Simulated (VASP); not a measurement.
A run of VASP 6.6.1 is set up as follows.

File INCAR:

```
  ALGO = Normal
  EDIFF = 1E-6
  ENCUT = 600
  GGA = PE
  GGA_COMPAT = False
  ISIF = 2
  ISMEAR = 0
  LASPH = True
  LCHARG = False
  LREAL = False
  LWAVE = False
  NBANDS = 15
  NELM = 120
  PREC = Accurate
  SIGMA = 0.1
```

Contents of KPOINTS:

```
k-points
0
Gamma
  6 6 6
```

The input POSCAR:

```
YN
1.0
    3.3543610226      0.0000000028      0.0000000000
   -1.6771805137      2.9049618576      0.0000000000
    0.0000000000      0.0000000000      3.0534320795
Y N
1 1
Direct
    0.6666666667      0.3333333333      0.0000000000
    0.3333333333      0.6666666667      0.5000000000
```

Potentials or basis: VASP PAW PBE potentials, release 64 (Y_sv, N).

The run is started by

```console
$ cat potpaw_PBE.64/Y_sv/POTCAR potpaw_PBE.64/N/POTCAR > POTCAR
$ mpirun -np 1 vasp_std > vasp.out
```

(1) What does it give for the band gap on the k mesh?

(2) What does it give for the pressure?

## Answers

(1) 0.13 eV, direct.

(2) -0.2 GPa.

Cost: the PBE single point behind this (2 atoms in its input) took 10 s (wall time) on one MPI rank of Intel Xeon Platinum 8488C (Sapphire Rapids). The host was shared with other jobs, which can slow a run.
